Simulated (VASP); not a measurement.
# MgPb2N2 (P-3m1) in VASP: single point with PBEsol

Aim: the single point of MgPb2N2 with PBEsol.

All numbers are computed with VASP 6.6.1; they aren't measurements. Logs are shortened: lines on timing, memory, paths and dates and some standing lists are left out, and cuts for length are marked.

### 1 The cell of the first run

Symmetry: P-3m1, No. 164, trigonal system. Conventional cell: a = 3.392 Å, b = 3.392 Å, c = 9.235 Å, α = 90.00°, β = 90.00°, γ = 120.00°. Within 3.1 Å of Mg (site symmetry -3m) lie 6 N at 2.34 Å. Pb (site symmetry 3m) has 3 N at 2.39 Å and 3 Mg at 3.29 Å and 6 Pb at 3.39 Å within 3.4 Å. N (site symmetry 3m) has 3 Mg at 2.34 Å and 3 Pb at 2.39 Å and 9 N at 3.22 to 3.39 Å within 3.4 Å.

### 2 Single point, PBEsol

The input, INCAR:

```
PREC     = Accurate       # precision mode
ENCUT    = 600            # plane-wave cutoff, eV
EDIFF    = 1E-6           # SCF threshold, eV
ISMEAR   = 0              # smearing method
SIGMA    = 0.1            # smearing width, eV
LREAL    = F              # projectors in reciprocal space
LASPH    = T              # aspherical terms in the spheres
NELM     = 120            # most SCF steps
ALGO     = Normal         # electronic algorithm
ISIF     = 2              # what is computed and relaxed
LWAVE    = F              # write WAVECAR
LCHARG   = F              # write CHGCAR
GGA      = PS             # functional
NBANDS   = 28             # bands
GGA_COMPAT= F
```

The input, KPOINTS:

```
regular mesh
0
Gamma
  6 6 2
```

The input, POSCAR:

```
MgPb2N2
1.0
    3.3917442120      0.0000000000      0.0000000000
   -1.6958721060      2.9373366507      0.0000000000
    0.0000000000      0.0000000000      9.2349600287
Mg Pb N
1 2 2
Direct
    0.0000000000      0.0000000000      0.0000000000
    0.6666666700      0.3333333300      0.2865500000
    0.3333333300      0.6666666700      0.7134500000
    0.6666666700      0.3333333300      0.8618210000
    0.3333333300      0.6666666700      0.1381790000
```

Potentials or basis: VASP PAW PBE potentials, release 64 (Mg, Pb_d, N).

Launch:

```bash
$ cat potpaw_PBE.64/Mg/POTCAR potpaw_PBE.64/Pb_d/POTCAR potpaw_PBE.64/N/POTCAR > POTCAR
$ mpirun -np 1 vasp_std > vasp.out
```

OUTCAR:

```text
PREC = Accurate
   ENCUT = 600
   EDIFF = 1E-6
   ISMEAR = 0
   LREAL = F
   LASPH = T
   NELM = 120
   ISIF = 2
   GGA = PS

 ion  position               nearest neighbor table
   1  0.000  0.000  0.000-   4 2.34   5 2.34   5 2.34   4 2.34   4 2.34   5 2.34   2 3.29   3 3.29
                             3 3.29   2 3.29   3 3.29   2 3.29
   2  0.667  0.333  0.287-   5 2.39   5 2.39   5 2.39   1 3.29   1 3.29   1 3.29
   3  0.333  0.667  0.713-   4 2.39   4 2.39   4 2.39   1 3.29   1 3.29   1 3.29
   4  0.667  0.333  0.862-   1 2.34   1 2.34   1 2.34   3 2.39   3 2.39   3 2.39
   5  0.333  0.667  0.138-   1 2.34   1 2.34   1 2.34   2 2.39   2 2.39   2 2.39

  LATTYP: Found a hexagonal cell.
 ALAT       =     3.3917442120
 C/A-ratio  =     2.7227760855

  Lattice vectors:

 A1 = (   3.3917442120,   0.0000000000,   0.0000000000)
 A2 = (  -1.6958721060,   2.9373366507,   0.0000000000)
 A3 = (   0.0000000000,   0.0000000000,   9.2349600287)

Analysis of symmetry for initial positions (statically):
=====================================================================
 Subroutine PRICEL returns:
 Original cell was already a primitive cell.

 Routine SETGRP: Setting up the symmetry group for a
 hexagonal supercell.

 Subroutine GETGRP returns: Found 12 space group operations
 (whereof 12 operations were pure point group operations)
 out of a pool of 24 trial point group operations.

The static configuration has the point symmetry D_3d.

Analysis of symmetry for dynamics (positions and initial velocities):
=====================================================================
 Subroutine PRICEL returns:
 Original cell was already a primitive cell.

 Routine SETGRP: Setting up the symmetry group for a
 hexagonal supercell.

 Subroutine GETGRP returns: Found 12 space group operations
 (whereof 12 operations were pure point group operations)
 out of a pool of 24 trial point group operations.

The dynamic configuration has the point symmetry D_3d.

 Subroutine INISYM returns: Found 12 space group operations
 (whereof 12 operations are pure point group operations),
 and found     1 'primitive' translations

----------------------------------------------------------------------------------------

                                     Primitive cell

  volume of cell :      92.0051

  direct lattice vectors                    reciprocal lattice vectors
     3.391744212  0.000000000  0.000000000     0.294833554  0.170222232  0.000000000
    -1.695872106  2.937336651  0.000000000     0.000000000  0.340444463  0.000000000
     0.000000000  0.000000000  9.234960029     0.000000000  0.000000000  0.108284172

  length of vectors
     3.391744212  3.391744212  9.234960029     0.340444463  0.340444463  0.108284172

  position of ions in fractional coordinates (direct lattice)
     0.000000000  0.000000000  0.000000000
     0.666666670  0.333333330  0.286550000
     0.333333330  0.666666670  0.713450000
     0.666666670  0.333333330  0.861821000
     0.333333330  0.666666670  0.138179000

  ion indices of the primitive-cell ions
   primitive index   ion index
                 1           1
                 2           2
                 3           3
                 4           4
                 5           5

----------------------------------------------------------------------------------------

 KPOINTS: regular mesh

Automatic generation of k-mesh.
 Grid dimensions read from file:
 generate k-points for:    6    6    2

 Generating k-lattice:

  Cartesian coordinates                     Fractional coordinates (reciprocal lattice)
     0.049138926  0.028370372  0.000000000     0.166666667  0.000000000  0.000000000
     0.000000000  0.056740744  0.000000000     0.000000000  0.166666667  0.000000000
     0.000000000  0.000000000  0.054142086     0.000000000  0.000000000  0.500000000

  Length of vectors
     0.056740744  0.056740744  0.054142086

  Shift w.r.t. Gamma in fractional coordinates (k-lattice)
     0.000000000  0.000000000  0.000000000

 Subroutine IBZKPT returns following result:
 ===========================================

 Found     14 irreducible k-points:

 Following reciprocal coordinates:
            Coordinates               Weight
  0.000000  0.000000  0.000000      1.000000
  0.166667  0.000000  0.000000      6.000000
  0.333333 -0.000000  0.000000      6.000000
  0.500000 -0.000000  0.000000      3.000000
  0.166667  0.166667  0.000000      6.000000
  0.333333  0.166667  0.000000     12.000000
  0.333333  0.333333  0.000000      2.000000
  0.000000  0.000000  0.500000      1.000000
  0.166667  0.000000  0.500000      6.000000
  0.333333 -0.000000  0.500000      6.000000
  0.500000 -0.000000  0.500000      3.000000
  0.166667  0.166667  0.500000      6.000000
  0.333333  0.166667  0.500000     12.000000
  0.333333  0.333333  0.500000      2.000000
   k-points           NKPTS =     14   k-points in BZ     NKDIM =     14   number of bands    NBANDS=     28
   number of dos      NEDOS =    301   number of ions     NIONS =      5
   total plane-waves  NPLWV =  62720
   dimension x,y,z NGX =    28 NGY =   28 NGZ =   80
   dimension x,y,z NGXF=    56 NGYF=   56 NGZF=  160
   ions per type =               1   2   2
   NGX,Y,Z   is equivalent  to a cutoff of  13.72, 13.72, 14.40 a.u.
   NGXF,Y,Z  is equivalent  to a cutoff of  27.45, 27.45, 28.80 a.u.
 SYSTEM =  unknown system
   PREC   = accura    normal or accurate (medium, high low for compatibility)
   ISTART =      0    job   : 0-new  1-cont  2-samecut
   ICHARG =      2    charge: 1-file 2-atom 10-const
   ISPIN  =      1    spin polarized calculation?
   LNONCOLLINEAR =      F non collinear calculations
   LSORBIT =      F    spin-orbit coupling
   LASPH  =      T    aspherical Exc in radial PAW
   ENCUT  =  600.0 eV  44.10 Ry    6.64 a.u.   6.77  6.77 18.44*2*pi/ulx,y,z
   NELM   =    120;   NELMIN=  2; NELMDL= -5     # of ELM steps
   EDIFF  = 0.1E-05   stopping-criterion for ELM
   LREAL  =      F    real-space projection
   EDIFFG = 0.1E-04   stopping-criterion for IOM
   NSW    =      0    number of steps for IOM
   IBRION =     -1    ionic relax: 0-MD 1-quasi-New 2-CG
   NFREE  =      0    steps in history (QN), initial steepest desc. (CG)
   ISIF   =      2    stress and relaxation
   ISYM   =      2    0-nonsym 1-usesym 2-fastsym
   POTIM  = 0.5000    time-step for ionic-motion
   TEBEG  =    0.0;   TEEND  =   0.0 temperature during run
   PSTRESS=    0.0 pullay stress
   NELECT =      40.0000    total number of electrons
   NUPDOWN=      -1.0000    fix difference up-down
   EMIN   =  10.00;   EMAX   =-10.00  energy-range for DOS
   EFERMI =   0.00;   METHOD = LEGACY
   ISMEAR =     0;   SIGMA  =   0.10  broadening in eV -4-tet -1-fermi 0-gaus
   EFERMI_NEDOS =   21; number of points for ismear=-14 and -15
   IALGO  =     38    algorithm
   IMIX   =      4    mixing-type and parameters
     AMIX     =   0.40;   BMIX     =  1.00
     AMIX_MAG =   1.60;   BMIX_MAG =  1.00
  volume/ion in A,a.u.               =      18.40       124.18
  Fermi-wavevector in a.u.,A,eV,Ry     =   1.240198  2.343634 20.926986  1.538090
  Thomas-Fermi vector in A             =   2.374649
   LORBIT       =      0    0 simple, 1 ext, 2 COOP (PROOUT), +10 PAW based schemes
   GGA     = PS    functional components
   LHFCALC =     F    Hartree Fock is set to
   AEXX    =    0.0000 exact exchange contribution
   IVDW    =     0    specifies the selected vdW correction
   LEPSILON=     F    determine dielectric tensor
   LRPA    =     F    only Hartree local field effects (RPA)
 non-spin polarized calculation
 Gauss-broadening in eV      SIGMA  =   0.10
  energy-cutoff  :      600.00
  volume of cell :       92.01
 maximum number of plane-waves:      3086
 NGX is ok and might be reduce to    28

 number of electron      40.0000002 magnetization

 Free energy of the ion-electron system (eV)
  ---------------------------------------------------
  ext. energy  EPLUGINS =         0.00000000
  ---------------------------------------------------
  free energy    TOTEN  =       -26.96532534 eV

  energy without entropy =      -26.96532482  energy(sigma->0) =      -26.96532508

 E-fermi :   5.8720     XC(G=0): -10.2844

 val. band max:        5.5885666243   @ k =   0.0000   0.0000   0.0000
 cond. band min:       6.1557512971   @ k =   0.0000   0.0000   0.0000
 fundamental gap:      0.5671846728
 Fermi energy:         5.8719892215

 k-point     1 :       0.0000    0.0000    0.0000
  band No.  band energies     occupation
      1     -10.9444      2.00000
      2     -10.9444      2.00000
      3     -10.9436      2.00000
      4     -10.9436      2.00000
      5     -10.9246      2.00000
      6     -10.9193      2.00000
[... 20 lines left out ...]
     27      13.3786      0.00000
     28      14.9768      0.00000

 k-point     2 :       0.1667    0.0000    0.0000
  band No.  band energies     occupation
      1     -11.0290      2.00000
      2     -11.0235      2.00000
      3     -10.8599      2.00000
      4     -10.8591      2.00000
      5     -10.8485      2.00000
      6     -10.8402      2.00000
[... 20 lines left out ...]
     27      13.1942      0.00000
     28      14.8292      0.00000

 k-point     3 :       0.3333   -0.0000    0.0000
  band No.  band energies     occupation
      1     -11.2012      2.00000
      2     -11.1921      2.00000
      3     -10.9136      2.00000
      4     -10.9054      2.00000
      5     -10.7179      2.00000
      6     -10.7125      2.00000
[... 20 lines left out ...]
     27      12.9366      0.00000
     28      13.4978      0.00000

 k-point     4 :       0.5000   -0.0000    0.0000
  band No.  band energies     occupation
      1     -11.2799      2.00000
      2     -11.2784      2.00000
      3     -10.9622      2.00000
      4     -10.9530      2.00000
      5     -10.7264      2.00000
      6     -10.7176      2.00000
[... 268 lines left out ...]
     27      13.2166      0.00000
     28      13.4002      0.00000

 k-point    13 :       0.3333    0.1667    0.5000
  band No.  band energies     occupation
      1     -11.2089      2.00000
      2     -11.2026      2.00000
      3     -10.9063      2.00000
      4     -10.8994      2.00000
      5     -10.7669      2.00000
      6     -10.7583      2.00000
[... 20 lines left out ...]
     27      12.4943      0.00000
     28      13.7310      0.00000

 k-point    14 :       0.3333    0.3333    0.5000
  band No.  band energies     occupation
      1     -11.1711      2.00000
      2     -11.1711      2.00000
      3     -10.8269      2.00000
      4     -10.8177      2.00000
      5     -10.7810      2.00000
      6     -10.7786      2.00000
[... 20 lines left out ...]
     27      13.1286      0.00000
     28      13.4068      0.00000

------------------------ aborting loop because EDIFF is reached ----------------------------------------

  FORCE on cell =-STRESS in cart. coord.  units (eV):
  Direction    XX          YY          ZZ          XY          YZ          ZX
  --------------------------------------------------------------------------------------
  -------------------------------------------------------------------------------------
  Total       -2.2162409     -2.2162409     -1.7917366     -0.0000000      0.0000000      0.0000000
  in kB      -38.5936376    -38.5936376    -31.2013152     -0.0000000      0.0000000      0.0000000
  external PRESSURE =     -36.1295301 kB  Pullay stress =       0.0000000 kB

 VOLUME and BASIS-vectors are now :
 -----------------------------------------------------------------------------
  energy-cutoff  :      600.00
  volume of cell :       92.01
      direct lattice vectors                 reciprocal lattice vectors
     3.391744212  0.000000000  0.000000000     0.294833554  0.170222232  0.000000000
    -1.695872106  2.937336651  0.000000000     0.000000000  0.340444463  0.000000000
     0.000000000  0.000000000  9.234960029     0.000000000  0.000000000  0.108284172

 POSITION                                       TOTAL-FORCE (eV/Angst)
 -----------------------------------------------------------------------------------
      0.00000      0.00000      0.00000        -0.000000      0.000000      0.000000
      1.69587      0.97911      2.64628         0.000000      0.000000     -0.299564
     -0.00000      1.95822      6.58868        -0.000000     -0.000000      0.299564
      1.69587      0.97911      7.95888        -0.000000     -0.000000     -0.181623
     -0.00000      1.95822      1.27608         0.000000      0.000000      0.181623
 -----------------------------------------------------------------------------------
    total drift:                                0.000000      0.000000      0.000000

  FREE ENERGIE OF THE ION-ELECTRON SYSTEM (eV)
  ---------------------------------------------------
  free  energy   TOTEN  =       -26.9653253405 eV

  energy  without entropy=      -26.9653248167  energy(sigma->0) =      -26.96532508
```

Wall time 94 s (1 thread of Intel Xeon 8481C, shared host); peak memory 0.25 GiB.

What came out:

```yaml
Free_energy: -26.9653 eV
Pressure: -3.6 GPa
Largest_force: 0.300 eV/Å
Band_gap_on_the_k_mesh: 0.57 eV
```

Forces on the atoms (eV/Å):
```
Mg   0.000  0.000  0.000
Pb   0.000  0.000 -0.300
Pb   0.000  0.000  0.300
N    0.000  0.000 -0.182
N    0.000  0.000  0.182
```

Stress tensor (GPa, compression positive):
```
-3.86  0.00  0.00
 0.00 -3.86  0.00
 0.00  0.00 -3.12
```

Caveat: the cell stands under tension; the PAW data sets were made with another functional, which shifts forces and pressure a little; spin-orbit coupling is left out, which moves the levels of the heavy elements. A k mesh can miss the band edges.
